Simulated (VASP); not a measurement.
# Sn2S3 (P-3m1) in VASP: further runs

The runs below take Sn2S3 through single point, relaxation of cell and atoms, with PBE.

All numbers are computed with VASP 6.6.1; they aren't measurements. Logs are shortened: lines on timing, memory, paths and dates and some standing lists are left out, and cuts for length are marked.

## (1) The cell of the first run

Symmetry: P-3m1, No. 164, trigonal system. The conventional cell has a = 3.918 Å, b = 3.918 Å, c = 9.472 Å, α = 90.00°, β = 90.00°, γ = 120.00°. Within 3.5 Å of Sn (site symmetry 3m) lie 6 S at 2.64 to 2.84 Å. Within 4.0 Å of S (site symmetry -3m) lie 6 Sn at 2.84 Å and 12 S at 3.82 to 3.92 Å. Within 3.5 Å of S (site symmetry 3m) lie 3 Sn at 2.64 Å.

## (2) Single point, PBE

The input, INCAR:

```
SYSTEM = Sn2S3
PREC     = Accurate       ! precision mode
ENCUT    = 520            ! plane-wave cutoff, eV
EDIFF    = 1E-7           ! SCF threshold, eV
ISMEAR   = 0              ! smearing method
SIGMA    = 0.1            ! smearing width, eV
LREAL    = .False.        ! projectors in reciprocal space
LASPH    = .True.         ! aspherical terms in the spheres
NELM     = 60             ! most SCF steps
ALGO     = Normal         ! electronic algorithm
ISIF     = 2              ! what is computed and relaxed
LWAVE    = .False.        ! write WAVECAR
LCHARG   = .False.        ! write CHGCAR
GGA      = PE             ! functional
NBANDS   = 31             ! bands
```

The input, KPOINTS:

```
Automatic mesh
0
Gamma
  6 6 4
  0 0 0
```

The input, POSCAR:

```
Sn2S3
1.0
    3.9175713287      0.0000000000      0.0000000000
   -1.9587856644      3.3927162917      0.0000000000
    0.0000000000      0.0000000000      9.4716380883
Sn S
2 3
Direct
    0.3333333333      0.6666666667      0.1811313917
    0.6666666667      0.3333333333      0.8188686083
    0.0000000000      0.0000000000      0.0000000000
    0.3333333333      0.6666666667      0.6754340267
    0.6666666667      0.3333333333      0.3245659733
```

Potentials or basis: VASP PAW PBE potentials, release 64 (Sn_d, S).

Started as:

```console
cat potpaw_PBE.64/Sn_d/POTCAR potpaw_PBE.64/S/POTCAR > POTCAR
mpirun -np 1 vasp_std > vasp.out
```

OUTCAR:

```text
SYSTEM = Sn2S3
   PREC = Accurate
   ENCUT = 520
   EDIFF = 1E-7
   ISMEAR = 0
   LREAL = .False.
   LASPH = .True.
   NELM = 60
   ISIF = 2
   GGA = PE

 ion  position               nearest neighbor table
   1  0.333  0.667  0.181-   5 2.64   5 2.64   5 2.64   3 2.84   3 2.84   3 2.84
   2  0.667  0.333  0.819-   4 2.64   4 2.64   4 2.64   3 2.84   3 2.84   3 2.84
   3  0.000  0.000  0.000-   1 2.84   2 2.84   1 2.84   2 2.84   2 2.84   1 2.84
   4  0.333  0.667  0.675-   2 2.64   2 2.64   2 2.64
   5  0.667  0.333  0.325-   1 2.64   1 2.64   1 2.64

  LATTYP: Found a hexagonal cell.
 ALAT       =     3.9175713287
 C/A-ratio  =     2.4177321339

  Lattice vectors:

 A1 = (   3.9175713287,   0.0000000000,   0.0000000000)
 A2 = (  -1.9587856644,   3.3927162917,   0.0000000000)
 A3 = (   0.0000000000,   0.0000000000,   9.4716380883)

Analysis of symmetry for initial positions (statically):
=====================================================================
 Subroutine PRICEL returns:
 Original cell was already a primitive cell.

 Routine SETGRP: Setting up the symmetry group for a
 hexagonal supercell.

 Subroutine GETGRP returns: Found 12 space group operations
 (whereof 12 operations were pure point group operations)
 out of a pool of 24 trial point group operations.

The static configuration has the point symmetry D_3d.

Analysis of symmetry for dynamics (positions and initial velocities):
=====================================================================
 Subroutine PRICEL returns:
 Original cell was already a primitive cell.

 Routine SETGRP: Setting up the symmetry group for a
 hexagonal supercell.

 Subroutine GETGRP returns: Found 12 space group operations
 (whereof 12 operations were pure point group operations)
 out of a pool of 24 trial point group operations.

The dynamic configuration has the point symmetry D_3d.

 Subroutine INISYM returns: Found 12 space group operations
 (whereof 12 operations are pure point group operations),
 and found     1 'primitive' translations

----------------------------------------------------------------------------------------

                                     Primitive cell

  volume of cell :     125.8895

  direct lattice vectors                    reciprocal lattice vectors
     3.917571329  0.000000000  0.000000000     0.255260190  0.147374539  0.000000000
    -1.958785664  3.392716292  0.000000000     0.000000000  0.294749078  0.000000000
     0.000000000  0.000000000  9.471638088     0.000000000  0.000000000  0.105578358

  length of vectors
     3.917571329  3.917571329  9.471638088     0.294749078  0.294749078  0.105578358

  position of ions in fractional coordinates (direct lattice)
     0.333333333  0.666666667  0.181131392
     0.666666667  0.333333333  0.818868608
     0.000000000  0.000000000  0.000000000
     0.333333333  0.666666667  0.675434027
     0.666666667  0.333333333  0.324565973

  ion indices of the primitive-cell ions
   primitive index   ion index
                 1           1
                 2           2
                 3           3
                 4           4
                 5           5

----------------------------------------------------------------------------------------

 KPOINTS: Automatic mesh

Automatic generation of k-mesh.
 Grid dimensions read from file:
 generate k-points for:    6    6    4

 Generating k-lattice:

  Cartesian coordinates                     Fractional coordinates (reciprocal lattice)
     0.042543365  0.024562423  0.000000000     0.166666667 -0.000000000  0.000000000
     0.000000000  0.049124846  0.000000000     0.000000000  0.166666667  0.000000000
     0.000000000  0.000000000  0.026394590     0.000000000  0.000000000  0.250000000

  Length of vectors
     0.049124846  0.049124846  0.026394590

  Shift w.r.t. Gamma in fractional coordinates (k-lattice)
     0.000000000  0.000000000  0.000000000

 Subroutine IBZKPT returns following result:
 ===========================================

 Found     24 irreducible k-points:

 Following reciprocal coordinates:
            Coordinates               Weight
  0.000000  0.000000  0.000000      1.000000
  0.166667  0.000000  0.000000      6.000000
  0.333333  0.000000  0.000000      6.000000
  0.500000  0.000000  0.000000      3.000000
  0.166667  0.166667  0.000000      6.000000
  0.333333  0.166667  0.000000     12.000000
[... 16 lines left out ...]
  0.333333  0.166667  0.500000     12.000000
  0.333333  0.333333  0.500000      2.000000
   k-points           NKPTS =     24   k-points in BZ     NKDIM =     24   number of bands    NBANDS=     31
   number of dos      NEDOS =    301   number of ions     NIONS =      5
   total plane-waves  NPLWV =  63000
   dimension x,y,z NGX =    30 NGY =   30 NGZ =   70
   dimension x,y,z NGXF=    60 NGYF=   60 NGZF=  140
   ions per type =               2   3
   NGX,Y,Z   is equivalent  to a cutoff of  12.73, 12.73, 12.29 a.u.
   NGXF,Y,Z  is equivalent  to a cutoff of  25.46, 25.46, 24.57 a.u.
 SYSTEM =  Sn2S3
   PREC   = accura    normal or accurate (medium, high low for compatibility)
   ISTART =      0    job   : 0-new  1-cont  2-samecut
   ICHARG =      2    charge: 1-file 2-atom 10-const
   ISPIN  =      1    spin polarized calculation?
   LNONCOLLINEAR =      F non collinear calculations
   LSORBIT =      F    spin-orbit coupling
   LASPH  =      T    aspherical Exc in radial PAW
   ENCUT  =  520.0 eV  38.22 Ry    6.18 a.u.   7.28  7.28 17.61*2*pi/ulx,y,z
   NELM   =     60;   NELMIN=  2; NELMDL= -5     # of ELM steps
   EDIFF  = 0.1E-06   stopping-criterion for ELM
   LREAL  =      F    real-space projection
   EDIFFG = 0.1E-05   stopping-criterion for IOM
   NSW    =      0    number of steps for IOM
   IBRION =     -1    ionic relax: 0-MD 1-quasi-New 2-CG
   NFREE  =      0    steps in history (QN), initial steepest desc. (CG)
   ISIF   =      2    stress and relaxation
   ISYM   =      2    0-nonsym 1-usesym 2-fastsym
   POTIM  = 0.5000    time-step for ionic-motion
   TEBEG  =    0.0;   TEEND  =   0.0 temperature during run
   PSTRESS=    0.0 pullay stress
   NELECT =      46.0000    total number of electrons
   NUPDOWN=      -1.0000    fix difference up-down
   EMIN   =  10.00;   EMAX   =-10.00  energy-range for DOS
   EFERMI =   0.00;   METHOD = LEGACY
   ISMEAR =     0;   SIGMA  =   0.10  broadening in eV -4-tet -1-fermi 0-gaus
   EFERMI_NEDOS =   21; number of points for ismear=-14 and -15
   IALGO  =     38    algorithm
   IMIX   =      4    mixing-type and parameters
     AMIX     =   0.40;   BMIX     =  1.00
     AMIX_MAG =   1.60;   BMIX_MAG =  1.00
  volume/ion in A,a.u.               =      25.18       169.91
  Fermi-wavevector in a.u.,A,eV,Ry     =   1.170391  2.211718 18.637462  1.369815
  Thomas-Fermi vector in A             =   2.306850
   LORBIT       =      0    0 simple, 1 ext, 2 COOP (PROOUT), +10 PAW based schemes
   GGA     = PE    functional components
   LHFCALC =     F    Hartree Fock is set to
   AEXX    =    0.0000 exact exchange contribution
   IVDW    =     0    specifies the selected vdW correction
   LEPSILON=     F    determine dielectric tensor
   LRPA    =     F    only Hartree local field effects (RPA)
 non-spin polarized calculation
 Gauss-broadening in eV      SIGMA  =   0.10
  energy-cutoff  :      520.00
  volume of cell :      125.89
 maximum number of plane-waves:      3408
 NGX is ok and might be reduce to    30
   NGX = 15   NGY = 15   NGZ = 35

 number of electron      46.0000006 magnetization

 Free energy of the ion-electron system (eV)
  ---------------------------------------------------
  ext. energy  EPLUGINS =         0.00000000
  ---------------------------------------------------
  free energy    TOTEN  =       -21.78517292 eV

  energy without entropy =      -21.77426014  energy(sigma->0) =      -21.77971653

 E-fermi :   5.4097     XC(G=0):  -9.2556

 val. band max:        5.3672261246   @ k =   0.1667   0.0000   0.2500
 cond. band min:       5.4897704638   @ k =   0.1667   0.0000   0.2500
 fundamental gap:      0.1225443392
 Fermi energy:         5.4097303723

 k-point     1 :       0.0000    0.0000    0.0000
  band No.  band energies     occupation
      1     -16.4454      2.00000
      2     -16.4454      2.00000
      3     -16.4401      2.00000
      4     -16.4401      2.00000
      5     -16.4297      2.00000
      6     -16.4265      2.00000
[... 23 lines left out ...]
     30       9.4173      0.00000
     31      12.1226      0.00000

 k-point     2 :       0.1667    0.0000    0.0000
  band No.  band energies     occupation
      1     -16.4557      2.00000
      2     -16.4479      2.00000
      3     -16.4387      2.00000
      4     -16.4340      2.00000
      5     -16.4254      2.00000
      6     -16.4218      2.00000
[... 23 lines left out ...]
     30       9.9931      0.00000
     31      11.0032      0.00000

 k-point     3 :       0.3333    0.0000    0.0000
  band No.  band energies     occupation
      1     -16.4782      2.00000
      2     -16.4646      2.00000
      3     -16.4343      2.00000
      4     -16.4306      2.00000
      5     -16.4260      2.00000
      6     -16.4202      2.00000
[... 23 lines left out ...]
     30      10.4612      0.00000
     31      10.7351      0.00000

 k-point     4 :       0.5000    0.0000    0.0000
  band No.  band energies     occupation
      1     -16.4899      2.00000
      2     -16.4732      2.00000
      3     -16.4351      2.00000
      4     -16.4339      2.00000
      5     -16.4240      2.00000
      6     -16.4233      2.00000
[... 635 lines left out ...]
     30      10.3447      0.00000
     31      10.9271      0.00000

 k-point    23 :       0.3333    0.1667    0.5000
  band No.  band energies     occupation
      1     -16.4786      2.00000
      2     -16.4662      2.00000
      3     -16.4426      2.00000
      4     -16.4295      2.00000
      5     -16.4263      2.00000
      6     -16.4178      2.00000
[... 23 lines left out ...]
     30      10.7364      0.00000
     31      11.0806      0.00000

 k-point    24 :       0.3333    0.3333    0.5000
  band No.  band energies     occupation
      1     -16.4624      2.00000
      2     -16.4624      2.00000
      3     -16.4612      2.00000
      4     -16.4345      2.00000
      5     -16.4122      2.00000
      6     -16.4122      2.00000
[... 23 lines left out ...]
     30      10.4794      0.00000
     31      12.3760      0.00000

------------------------ aborting loop because EDIFF is reached ----------------------------------------

  FORCE on cell =-STRESS in cart. coord.  units (eV):
  Direction    XX          YY          ZZ          XY          YZ          ZX
  --------------------------------------------------------------------------------------
  -------------------------------------------------------------------------------------
  Total       -0.1757241     -0.1757241      0.0426893      0.0000000      0.0000000      0.0000000
  in kB       -2.2364144     -2.2364144      0.5433009      0.0000000      0.0000000      0.0000000
  external PRESSURE =      -1.3098426 kB  Pullay stress =       0.0000000 kB

 VOLUME and BASIS-vectors are now :
 -----------------------------------------------------------------------------
  energy-cutoff  :      520.00
  volume of cell :      125.89
      direct lattice vectors                 reciprocal lattice vectors
     3.917571329  0.000000000  0.000000000     0.255260190  0.147374539  0.000000000
    -1.958785664  3.392716292  0.000000000     0.000000000  0.294749078  0.000000000
     0.000000000  0.000000000  9.471638088     0.000000000  0.000000000  0.105578358

 POSITION                                       TOTAL-FORCE (eV/Angst)
 -----------------------------------------------------------------------------------
     -0.00000      2.26181      1.71561        -0.000000      0.000000      0.003439
      1.95879      1.13091      7.75603         0.000000     -0.000000     -0.003439
      0.00000      0.00000      0.00000         0.000000     -0.000000      0.000000
     -0.00000      2.26181      6.39747         0.000000     -0.000000      0.000323
      1.95879      1.13091      3.07417        -0.000000      0.000000     -0.000323
 -----------------------------------------------------------------------------------
    total drift:                                0.000000     -0.000000      0.000000

  FREE ENERGIE OF THE ION-ELECTRON SYSTEM (eV)
  ---------------------------------------------------
  free  energy   TOTEN  =       -21.7851729243 eV

  energy  without entropy=      -21.7742601398  energy(sigma->0) =      -21.77971653
```

Wall time 54 s (1 thread of AMD EPYC 9R45 (Zen 5), shared host); peak memory 0.24 GiB.

What came out:

* Free energy: -21.7852 eV
* Pressure: -0.1 GPa
* Largest force: 0.003 eV/Å
* Band gap on the k mesh: zero (bands 23 and 24 overlap by 0.32 eV)

Forces in eV/Å, atoms in the order of the input:
```
Sn   0.000  0.000  0.003
Sn   0.000  0.000 -0.003
S    0.000  0.000  0.000
S    0.000  0.000  0.000
S    0.000  0.000  0.000
```

Caveat: semilocal functionals underestimate gaps, so a narrow gap can read as zero; spin-orbit coupling is left out, which moves the levels of the heavy elements; this functional lacks dispersion, which binds the layers, so the pressure and a relaxed spacing across them are unreliable.

[end of part 1 of 2]
